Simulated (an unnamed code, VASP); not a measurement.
Two plane-wave programs on KFeAs

File INCAR:

```
SYSTEM = KFeAs
PREC     = Accurate       ! precision mode
ENCUT    = 600            ! plane-wave cutoff, eV
EDIFF    = 1E-6           ! SCF threshold, eV
ISMEAR   = -1             ! smearing method
SIGMA    = 0.0158         ! smearing width, eV
LREAL    = .False.        ! projectors in reciprocal space
LASPH    = .True.         ! aspherical terms in the spheres
NELM     = 120            ! most SCF steps
ALGO     = Normal         ! electronic algorithm
ISIF     = 2              ! what is computed and relaxed
LWAVE    = .False.        ! write WAVECAR
LCHARG   = .False.        ! write CHGCAR
GGA      = PS             ! functional
NBANDS   = 31             ! bands
GGA_COMPAT= .False.
```

KPOINTS

```
regular mesh
0
Gamma
  6 6 2
  0 0 0
```

File POSCAR:

```
KFeAs
1.0
    3.8063593700      0.0000000000      0.0000000000
   -1.9031791900      3.2964079400      0.0000000000
    0.0000000000      0.0000000000     11.9157453500
K As Fe
2 2 2
Direct
    0.3333000000      0.6667000000      0.0000000000
    0.6666000000      0.3333000000      0.5000000000
    0.3333000000      0.6667000000      0.6709000000
    0.6666000000      0.3333000000      0.1709000000
    0.0000000000      0.0000000000      0.2742000000
    0.0000000000      0.0000000000      0.7742000000
```

Input for the unnamed code:

```yaml
crystal:
  lattice:
    - [3.80635937, 0.0, 0.0]
    - [-1.90317919, 3.29640794, 0.0]
    - [0.0, 0.0, 11.91574535]
  atoms:
    - { symbol: K, position: [0.3333, 0.6667, 0.0] }
    - { symbol: K, position: [0.6666, 0.3333, 0.5] }
    - { symbol: As, position: [0.3333, 0.6667, 0.6709] }
    - { symbol: As, position: [0.6666, 0.3333, 0.1709] }
    - { symbol: Fe, position: [0.0, 0.0, 0.2742] }
    - { symbol: Fe, position: [0.0, 0.0, 0.7742] }
  symmetry: { tolerance: 0.0003 }
kpoints:
  mp_grid: { grid: [6, 6, 2], shift: [0, 0, 0] }
magnetization:
  spin_polarized: false
scf:
  occupations: { method: fermi_dirac, width: 0.0158 }
hamiltonian:
  pseudopotentials: { kind: paw }
  xc: pbesol
basis:
  ecutwfc: 420
output:
  forces: true
  stress: true
  eigenvalues: true
```

Alike in both runs: task single point; functional PBEsol; k mesh 6 × 6 × 2; occupations fermi-dirac, width 0.0158 eV; no spin polarisation.

|  | VASP | unnamed code |
| --- | --- | --- |
| version | VASP 6.6.1 | unnamed code |
| potentials or method | VASP PAW PBE potentials, release 64 (K_sv, As, Fe) | PAW plane waves |
| plane-wave cutoff (eV) | 600 | 420 |
| valence electrons in the cell | 44 | 80 |

VASP gave:

```
pressure (GPa)                                                : -6.5
traceless stress, the component that is largest in VASP (GPa) : 2.04
rms of the force components (eV/Å)                            : 1.586
```

Problem. Estimate the unnamed code's values.

Solution. Pressure (GPa): -6.7; traceless stress, the component that is largest in VASP (GPa): 2.03; rms of the force components (eV/Å): 1.591.

VASP's potentials were made for PBE, not for PBEsol. Atom by atom the forces differ by 0.011 eV/Å (rms over components). With one functional, cell and mesh, what is left measures potentials, basis and numerics. VASP's potentials hold 44 valence electrons a cell and the unnamed code's 80, so a difference there can come from the potentials and not from the codes. The unnamed code's warnings: structure snapped to symmetry.

Run times:

|  | unnamed code | VASP |
| --- | --- | --- |
| wall time | 7.2 s | not given |
| run on | 1 thread | 1 core |
| processor | AMD EPYC 7R43 (Zen 3) | Intel Xeon 8259CL |
| launch command | `dft run input.yaml --threads 1 --pin off --max-ram 2560MiB --backend cpu --events-out ev --progress --plain --runs-dir out` | `mpirun -np 1 vasp_std > vasp.out` |

Each time is that of a single run on a shared host, so it is rough. A run may also have computed things that aren't shown. The unnamed code was a development build. These times show the scale of the cost.
